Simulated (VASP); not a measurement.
# Ga2SnO2 (P6/mmm) in VASP: single point with PBE

Aim: the single point of Ga2SnO2 with PBE.

Everything below comes from runs of VASP 6.6.1. Logs are shortened: lines on timing, memory, paths and dates and some standing lists are left out, and cuts for length are marked.

### Step 1. The cell of the first run

The structure is hexagonal, space group P6/mmm (No. 191). The conventional cell has a = 3.866 Å, b = 3.866 Å, c = 8.182 Å, α = 90.00°, β = 90.00°, γ = 120.00°. Ga (site symmetry 6mm) has 1 Ga at 2.55 Å and 1 Sn at 2.82 Å within 3.4 Å. Within 3.0 Å of Sn (site symmetry 6/mmm) lie 6 O at 2.23 Å and 2 Ga at 2.82 Å. Within 3.0 Å of O (site symmetry -6m2) lie 3 Sn at 2.23 Å and 3 O at 2.23 Å.

The cell was generated, and may not be a known phase.

### Step 2. Single point, PBE

The input, INCAR:

```
SYSTEM = Ga2SnO2
ALGO = Normal
EDIFF = 1E-6
ENCUT = 600
GGA = PE
GGA_COMPAT = .False.
ISIF = 2
ISMEAR = 0
LASPH = .True.
LCHARG = .True.
LELF = .True.
LREAL = .False.
LVHAR = .True.
LWAVE = .False.
NBANDS = 34
NELM = 120
PREC = Accurate
SIGMA = 0.15
```

The input, KPOINTS:

```
k-points
0
Gamma
  4 4 2
  0 0 0
```

The input, POSCAR:

```
Ga2SnO2
1.0
    3.8659189259     -0.0000000031      0.0000000000
   -1.9329594602      3.3479840004      0.0000000000
    0.0000000000      0.0000000000      8.1815261989
Ga Sn O
2 1 2
Direct
    0.0000000000      0.0000000000      0.3441270612
    0.0000000000      0.0000000000      0.6558729388
    0.0000000000      0.0000000000      0.0000000000
    0.3333333333      0.6666666667      0.0000000000
    0.6666666667      0.3333333333      0.0000000000
```

Potentials or basis: VASP PAW PBE potentials, release 64 (Ga_d, Sn_d, O).

The run is started by

```bash
$ cat potpaw_PBE.64/Ga_d/POTCAR potpaw_PBE.64/Sn_d/POTCAR potpaw_PBE.64/O/POTCAR > POTCAR
$ mpirun -np 1 vasp_std > vasp.out
```

OUTCAR:

```text
SYSTEM = Ga2SnO2
   EDIFF = 1E-6
   ENCUT = 600
   GGA = PE
   ISIF = 2
   ISMEAR = 0
   LASPH = .True.
   LREAL = .False.
   NELM = 120
   PREC = Accurate

 ion  position               nearest neighbor table
   1  0.000  0.000  0.344-   2 2.55   3 2.82
   2  0.000  0.000  0.656-   1 2.55   3 2.82
   3  0.000  0.000  0.000-   4 2.23   5 2.23   5 2.23   4 2.23   5 2.23   4 2.23   1 2.82   2 2.82

   4  0.333  0.667  0.000-   3 2.23   3 2.23   3 2.23
   5  0.667  0.333  0.000-   3 2.23   3 2.23   3 2.23

  LATTYP: Found a hexagonal cell.
 ALAT       =     3.8659189259
 C/A-ratio  =     2.1163212048

  Lattice vectors:

 A1 = (   3.8659189259,  -0.0000000031,   0.0000000000)
 A2 = (  -1.9329594602,   3.3479840004,   0.0000000000)
 A3 = (   0.0000000000,   0.0000000000,   8.1815261989)

Analysis of symmetry for initial positions (statically):
=====================================================================
 Subroutine PRICEL returns:
 Original cell was already a primitive cell.

 Routine SETGRP: Setting up the symmetry group for a
 hexagonal supercell.

 Subroutine GETGRP returns: Found 24 space group operations
 (whereof 24 operations were pure point group operations)
 out of a pool of 24 trial point group operations.

The static configuration has the point symmetry D_6h.

Analysis of symmetry for dynamics (positions and initial velocities):
=====================================================================
 Subroutine PRICEL returns:
 Original cell was already a primitive cell.

 Routine SETGRP: Setting up the symmetry group for a
 hexagonal supercell.

 Subroutine GETGRP returns: Found 24 space group operations
 (whereof 24 operations were pure point group operations)
 out of a pool of 24 trial point group operations.

The dynamic configuration has the point symmetry D_6h.

 Subroutine INISYM returns: Found 24 space group operations
 (whereof 24 operations are pure point group operations),
 and found     1 'primitive' translations

----------------------------------------------------------------------------------------

                                     Primitive cell

  volume of cell :     105.8938

  direct lattice vectors                    reciprocal lattice vectors
     3.865918926 -0.000000003  0.000000000     0.258670712  0.149343605  0.000000000
    -1.932959460  3.347984000  0.000000000     0.000000000  0.298687210  0.000000000
     0.000000000  0.000000000  8.181526199     0.000000000  0.000000000  0.122226584

  length of vectors
     3.865918926  3.865918926  8.181526199     0.298687210  0.298687210  0.122226584

  position of ions in fractional coordinates (direct lattice)
     0.000000000  0.000000000  0.344127061
     0.000000000  0.000000000  0.655872939
     0.000000000  0.000000000  0.000000000
     0.333333333  0.666666667  0.000000000
     0.666666667  0.333333333  0.000000000

  ion indices of the primitive-cell ions
   primitive index   ion index
                 1           1
                 2           2
                 3           3
                 4           4
                 5           5

----------------------------------------------------------------------------------------

 KPOINTS: k-points

Automatic generation of k-mesh.
 Grid dimensions read from file:
 generate k-points for:    4    4    2

 Generating k-lattice:

  Cartesian coordinates                     Fractional coordinates (reciprocal lattice)
     0.064667678  0.037335901  0.000000000     0.250000000 -0.000000000  0.000000000
     0.000000000  0.074671803  0.000000000     0.000000000  0.250000000  0.000000000
     0.000000000  0.000000000  0.061113292     0.000000000  0.000000000  0.500000000

  Length of vectors
     0.074671803  0.074671803  0.061113292

  Shift w.r.t. Gamma in fractional coordinates (k-lattice)
     0.000000000  0.000000000  0.000000000

 Subroutine IBZKPT returns following result:
 ===========================================

 Found      8 irreducible k-points:

 Following reciprocal coordinates:
            Coordinates               Weight
  0.000000  0.000000  0.000000      1.000000
  0.250000  0.000000  0.000000      6.000000
  0.500000  0.000000  0.000000      3.000000
  0.250000  0.250000  0.000000      6.000000
  0.000000  0.000000  0.500000      1.000000
  0.250000  0.000000  0.500000      6.000000
  0.500000  0.000000  0.500000      3.000000
  0.250000  0.250000  0.500000      6.000000
   k-points           NKPTS =      8   k-points in BZ     NKDIM =      8   number of bands    NBANDS=     34
   number of dos      NEDOS =    301   number of ions     NIONS =      5
   total plane-waves  NPLWV =  71680
   dimension x,y,z NGX =    32 NGY =   32 NGZ =   70
   dimension x,y,z NGXF=    64 NGYF=   64 NGZF=  140
   ions per type =               2   1   2
   NGX,Y,Z   is equivalent  to a cutoff of  13.76, 13.76, 14.22 a.u.
   NGXF,Y,Z  is equivalent  to a cutoff of  27.52, 27.52, 28.45 a.u.
 SYSTEM =  Ga2SnO2
   PREC   = accura    normal or accurate (medium, high low for compatibility)
   ISTART =      0    job   : 0-new  1-cont  2-samecut
   ICHARG =      2    charge: 1-file 2-atom 10-const
   ISPIN  =      1    spin polarized calculation?
   LNONCOLLINEAR =      F non collinear calculations
   LSORBIT =      F    spin-orbit coupling
   LASPH  =      T    aspherical Exc in radial PAW
   ENCUT  =  600.0 eV  44.10 Ry    6.64 a.u.   7.72  7.72 16.34*2*pi/ulx,y,z
   NELM   =    120;   NELMIN=  2; NELMDL= -5     # of ELM steps
   EDIFF  = 0.1E-05   stopping-criterion for ELM
   LREAL  =      F    real-space projection
   EDIFFG = 0.1E-04   stopping-criterion for IOM
   NSW    =      0    number of steps for IOM
   IBRION =     -1    ionic relax: 0-MD 1-quasi-New 2-CG
   NFREE  =      0    steps in history (QN), initial steepest desc. (CG)
   ISIF   =      2    stress and relaxation
   ISYM   =      2    0-nonsym 1-usesym 2-fastsym
   POTIM  = 0.5000    time-step for ionic-motion
   TEBEG  =    0.0;   TEEND  =   0.0 temperature during run
   PSTRESS=    0.0 pullay stress
   NELECT =      52.0000    total number of electrons
   NUPDOWN=      -1.0000    fix difference up-down
   EMIN   =  10.00;   EMAX   =-10.00  energy-range for DOS
   EFERMI =   0.00;   METHOD = LEGACY
   ISMEAR =     0;   SIGMA  =   0.15  broadening in eV -4-tet -1-fermi 0-gaus
   EFERMI_NEDOS =   21; number of points for ismear=-14 and -15
   IALGO  =     38    algorithm
   IMIX   =      4    mixing-type and parameters
     AMIX     =   0.40;   BMIX     =  1.00
     AMIX_MAG =   1.60;   BMIX_MAG =  1.00
  volume/ion in A,a.u.               =      21.18       142.92
  Fermi-wavevector in a.u.,A,eV,Ry     =   1.291574  2.440720 22.696724  1.668162
  Thomas-Fermi vector in A             =   2.423335
   LORBIT       =      0    0 simple, 1 ext, 2 COOP (PROOUT), +10 PAW based schemes
   GGA     = PE    functional components
   LHFCALC =     F    Hartree Fock is set to
   AEXX    =    0.0000 exact exchange contribution
   IVDW    =     0    specifies the selected vdW correction
   LEPSILON=     F    determine dielectric tensor
   LRPA    =     F    only Hartree local field effects (RPA)
 non-spin polarized calculation
 Gauss-broadening in eV      SIGMA  =   0.15
  energy-cutoff  :      600.00
  volume of cell :      105.89
 maximum number of plane-waves:      3560
 NGX is ok and might be reduce to    32

 number of electron      51.9999985 magnetization

 Free energy of the ion-electron system (eV)
  ---------------------------------------------------
  ext. energy  EPLUGINS =         0.00000000
  ---------------------------------------------------
  free energy    TOTEN  =       -19.15313124 eV

  energy without entropy =      -19.08201450  energy(sigma->0) =      -19.11757287

 E-fermi :   3.2105     XC(G=0):  -9.2506

 val. band max:        3.1877762865   @ k =   0.2500   0.2500   0.5000
 cond. band min:       3.2432573846   @ k =   0.5000   0.0000   0.0000
 fundamental gap:      0.0554810981
 Fermi energy:         3.2105140671

 k-point     1 :       0.0000    0.0000    0.0000
  band No.  band energies     occupation
      1     -18.2416      2.00000
      2     -17.7437      2.00000
      3     -17.7437      2.00000
      4     -17.7199      2.00000
      5     -17.7199      2.00000
      6     -15.5432      2.00000
[... 26 lines left out ...]
     33      10.4683      0.00000
     34      12.1762      0.00000

 k-point     2 :       0.2500    0.0000    0.0000
  band No.  band energies     occupation
      1     -18.0893      2.00000
      2     -17.8208      2.00000
      3     -17.7558      2.00000
      4     -17.7459      2.00000
      5     -17.6771      2.00000
      6     -15.2960      2.00000
[... 26 lines left out ...]
     33      10.0110      0.00000
     34      10.2671      0.00000

 k-point     3 :       0.5000    0.0000    0.0000
  band No.  band energies     occupation
      1     -18.0474      2.00000
      2     -17.8197      2.00000
      3     -17.7677      2.00000
      4     -17.7481      2.00000
      5     -17.6336      2.00000
      6     -14.7950      2.00000
[... 26 lines left out ...]
     33       8.6667      0.00000
     34       9.4009      0.00000

 k-point     4 :       0.2500    0.2500    0.0000
  band No.  band energies     occupation
      1     -17.9366      2.00000
      2     -17.8868      2.00000
      3     -17.7628      2.00000
      4     -17.7530      2.00000
      5     -17.7143      2.00000
      6     -14.6536      2.00000
[... 26 lines left out ...]
     33       9.3462      0.00000
     34      10.8925      0.00000

 k-point     5 :       0.0000    0.0000    0.5000
  band No.  band energies     occupation
      1     -18.2415      2.00000
      2     -17.7437      2.00000
      3     -17.7437      2.00000
      4     -17.7199      2.00000
      5     -17.7199      2.00000
      6     -15.5426      2.00000
[... 26 lines left out ...]
     33      10.3976      0.00000
     34      11.4653      0.00000

 k-point     6 :       0.2500    0.0000    0.5000
  band No.  band energies     occupation
      1     -18.0892      2.00000
      2     -17.8208      2.00000
      3     -17.7558      2.00000
      4     -17.7459      2.00000
      5     -17.6771      2.00000
      6     -15.2955      2.00000
[... 26 lines left out ...]
     33      10.5143      0.00000
     34      10.8907      0.00000

 k-point     7 :       0.5000    0.0000    0.5000
  band No.  band energies     occupation
      1     -18.0474      2.00000
      2     -17.8196      2.00000
      3     -17.7677      2.00000
      4     -17.7481      2.00000
      5     -17.6336      2.00000
      6     -14.7950      2.00000
[... 26 lines left out ...]
     33      10.2259      0.00000
     34      10.7275      0.00000

 k-point     8 :       0.2500    0.2500    0.5000
  band No.  band energies     occupation
      1     -17.9364      2.00000
      2     -17.8868      2.00000
      3     -17.7628      2.00000
      4     -17.7530      2.00000
      5     -17.7142      2.00000
      6     -14.6534      2.00000
[... 26 lines left out ...]
     33      10.9379      0.00000
     34      11.2898      0.00000

------------------------ aborting loop because EDIFF is reached ----------------------------------------

  FORCE on cell =-STRESS in cart. coord.  units (eV):
  Direction    XX          YY          ZZ          XY          YZ          ZX
  --------------------------------------------------------------------------------------
  -------------------------------------------------------------------------------------
  Total        0.0070446      0.0070446      0.0321226      0.0000000     -0.0000000      0.0000000
  in kB        0.1065854      0.1065854      0.4860160      0.0000000     -0.0000000      0.0000000
  external PRESSURE =       0.2330623 kB  Pullay stress =       0.0000000 kB

 VOLUME and BASIS-vectors are now :
 -----------------------------------------------------------------------------
  energy-cutoff  :      600.00
  volume of cell :      105.89
      direct lattice vectors                 reciprocal lattice vectors
     3.865918926 -0.000000003  0.000000000     0.258670712  0.149343605  0.000000000
    -1.932959460  3.347984000  0.000000000     0.000000000  0.298687210  0.000000000
     0.000000000  0.000000000  8.181526199     0.000000000  0.000000000  0.122226584

 POSITION                                       TOTAL-FORCE (eV/Angst)
 -----------------------------------------------------------------------------------
      0.00000      0.00000      2.81548        -0.000000      0.000000     -0.009415
      0.00000      0.00000      5.36604         0.000000     -0.000000      0.009415
      0.00000      0.00000      0.00000        -0.000000     -0.000000      0.000000
      0.00000      2.23199      0.00000        -0.000000      0.000000      0.000000
      1.93296      1.11599      0.00000         0.000000     -0.000000      0.000000
 -----------------------------------------------------------------------------------
    total drift:                               -0.000000      0.000000     -0.000000

  FREE ENERGIE OF THE ION-ELECTRON SYSTEM (eV)
  ---------------------------------------------------
  free  energy   TOTEN  =       -19.1531312420 eV

  energy  without entropy=      -19.0820144988  energy(sigma->0) =      -19.11757287
```

Wall time 51 s (1 thread of Intel Xeon 8481C, shared host); peak memory 0.27 GiB.

What came out:

```yaml
Free_energy: -19.1531 eV
Pressure: 0.0 GPa
Largest_force: 0.009 eV/Å
Band_gap_on_the_k_mesh: zero (bands 26 and 27 overlap by 0.06 eV)
```

Forces in eV/Å, atoms in the order of the input:
```
Ga   0.000  0.000 -0.009
Ga   0.000  0.000  0.009
Sn   0.000  0.000  0.000
O    0.000  0.000  0.000
O    0.000  0.000  0.000
```

Caveat: the k points lie up to 0.47 Å⁻¹ apart; spin-orbit coupling is left out, which moves the levels of the heavy elements.

The gap in the log of VASP goes by the Fermi energy; the results here count the filled bands.